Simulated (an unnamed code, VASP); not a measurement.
**Ga3AsP2 in VASP and in the unnamed code**

The input POSCAR:

```
Ga3AsP2
1.0
   -1.9520172774      5.8562302377      2.7607697344
    1.9520172774     -5.8562302377      2.7607697344
    1.9520172774      5.8562302377     -2.7607697344
P Ga As
2 3 1
Direct
    0.3329121561      0.0003232281      0.3325889280
    0.6677343002      0.0003232281      0.6674110720
    0.5733769434      0.7443968036      0.8289801398
    0.9154166638      0.7443968036      0.1710198602
    0.2613419861      0.7613419861      0.5000000000
   -0.0007820496     -0.0007820496      0.0000000000
```

File INCAR.step1:

```
PREC = Accurate
ENCUT = 520
ISMEAR = 0
SIGMA = 0.01
LREAL = False
LASPH = True
NELM = 100
NBANDS = 36
GGA = PE
ALGO = Normal
EDIFF = 1E-4
LWAVE = True
LCHARG = False
```

File INCAR.step2:

```
PREC = Accurate
ENCUT = 520
EDIFF = 1E-6
ISMEAR = 0
SIGMA = 0.01
LREAL = False
LASPH = True
NELM = 100
ALGO = Normal
ISIF = 2
LWAVE = False
LCHARG = False
METAGGA = R2SCAN
LMIXTAU = True
NBANDS = 36
ISTART = 1
```

Contents of KPOINTS:

```
regular mesh
0
Gamma
  8 8 8
```

Input for the unnamed code:

```yaml
crystal:
  lattice:
    - [-1.9520172774, 5.8562302377, 2.7607697344]
    - [1.9520172774, -5.8562302377, 2.7607697344]
    - [1.9520172774, 5.8562302377, -2.7607697344]
  atoms:
    - { symbol: P, position: [0.3329121561, 0.0003232281, 0.332588928] }
    - { symbol: Ga, position: [0.5733769434, 0.7443968036, 0.8289801398] }
    - { symbol: P, position: [0.6677343002, 0.0003232281, 0.667411072] }
    - { symbol: Ga, position: [0.9154166638, 0.7443968036, 0.1710198602] }
    - { symbol: As, position: [-0.0007820496, -0.0007820496, 0.0] }
    - { symbol: Ga, position: [0.2613419861, 0.7613419861, 0.5] }
kpoints:
  mp_grid: { grid: [8, 8, 8] }
  band_path:
    path:
      - [0.0, 0.0, 0.0]
      - [0.5, -0.5, 0.5]
      - [0.2777760853, -0.2777760853, 0.7222239147]
      - [-0.2777760853, 0.2777760853, 0.2777760853]
      - [0.3055602375, 0.3055602375, -0.3055602375]
      - [0.6944397625, -0.3055602375, 0.3055602375]
      - [0.0, 0.5, 0.0]
      - [0.25, 0.25, 0.25]
      - [0.5, 0.0, 0.0]
    npoints: 1
hamiltonian:
  xc: r2scan
scf:
  occupations: { method: fixed }
  n_extra_bands: 5
output:
  forces: true
  stress: true
  eigenvalues: true
```

Alike in both runs: task single point; functional r2SCAN; k mesh 8 × 8 × 8; no spin polarisation.

```csv
,VASP,unnamed code
version,VASP 6.6.1,unnamed code
potentials or method,"VASP PAW PBE potentials, release 64 (P, Ga_d, As)","plane waves, PAW"
plane-wave cutoff (eV),520,500
occupations,"gaussian, width 0.01 eV",fixed
valence electrons in the cell,54,64
```

```tsv
	VASP	unnamed code	unnamed code less VASP
gap on the k mesh at the Fermi level (eV)	1.74	1.75	+0.006
pressure (GPa)	0.0	0.0	-0.02
rms of the force components (eV/Å)	0.005	0.001	-0.0034
```

VASP's potentials were made for PBE, not for r2SCAN. VASP's potentials hold 54 valence electrons a cell and the unnamed code's 64, so a difference there can come from the potentials and not from the codes.

Cost of the runs:

- unnamed code: 16 s of wall time on 4 threads of an Intel Xeon Platinum 8488C (Sapphire Rapids), started by `dft run input.yaml --threads 4 --pin off --max-ram 6451MiB --backend cpu --events-out ev --progress --plain --runs-dir out`.

Each time is that of a single run on a host shared with other jobs, which can slow it. A time includes anything else that the run computed. The unnamed code was a development build. These times show the scale of the cost.
